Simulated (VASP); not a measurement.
Here is a VASP 6.6.1 calculation.

File INCAR:

```
SYSTEM = Tb2GeO
ALGO     = Normal         ! electronic algorithm
EDIFF    = 1E-6           ! SCF threshold, eV
ENCUT    = 600            ! plane-wave cutoff, eV
GGA      = PE             ! functional
GGA_COMPAT= .False.      
ISIF     = 2              ! what is computed and relaxed
ISMEAR   = 0              ! smearing method
LASPH    = .True.         ! aspherical terms in the spheres
LCHARG   = .False.        ! write CHGCAR
LMAXMIX  = 6              ! l up to which the mixer works
LREAL    = .False.        ! projectors in reciprocal space
LWAVE    = .False.        ! write WAVECAR
NBANDS   = 27             ! bands
NELM     = 200            ! most SCF steps
PREC     = Accurate       ! precision mode
SIGMA    = 0.15           ! smearing width, eV
```

Contents of KPOINTS:

```
k-points
0
Gamma
  5 4 3
  0 0 0
```

POSCAR

```
Tb2GeO
1.0
    3.2133140040      0.0000000000      0.0000000000
    0.0000000000      3.0599461611      0.0000000000
    0.0000000000      0.0000000000      7.7932208914
Tb Ge O
2 1 1
Direct
    0.0000000000      0.0000000000      0.3043883225
    0.0000000000      0.0000000000      0.6956116775
    0.5000000000      0.0000000000      0.0000000000
    0.5000000000      0.5000000000      0.5000000000
```

Potentials or basis: VASP PAW PBE potentials, release 64 (Tb_3, Ge_d, O), 4f in core.

The run is started by

```sh
$ cat potpaw_PBE.64/Tb_3/POTCAR potpaw_PBE.64/Ge_d/POTCAR potpaw_PBE.64/O/POTCAR > POTCAR
$ mpirun -np 1 vasp_std > vasp.out
```

Problem. Estimate the band gap on the k mesh.

Solution. Zero (bands 19 and 20 overlap by 0.93 eV).

Problem. Predict the pressure.

Solution. 0.2 GPa.

Problem. What does it give for the largest force?

Solution. 0.028 eV/Å.

Stress tensor (GPa, compression positive):
```
 0.15  0.00  0.00
 0.00  0.40  0.00
 0.00  0.00 -0.01
```

Caveat: the k points lie up to 0.51 Å⁻¹ apart, too coarse for converged energies and pressures of a metal; spin-orbit coupling is left out, which moves the levels of the heavy elements; the 4f electrons are frozen in the core, so they carry no moment and show no levels; the run has no spin polarisation. With open d or f shells a metallic result of PBE can be an artefact of self-interaction; +U or a hybrid may open a gap.

Time and hardware: the PBE single point behind this (4 atoms in its input) took 26 s on one MPI rank of AMD EPYC 9R45 (Zen 5). The host was shared, so the time is rough.
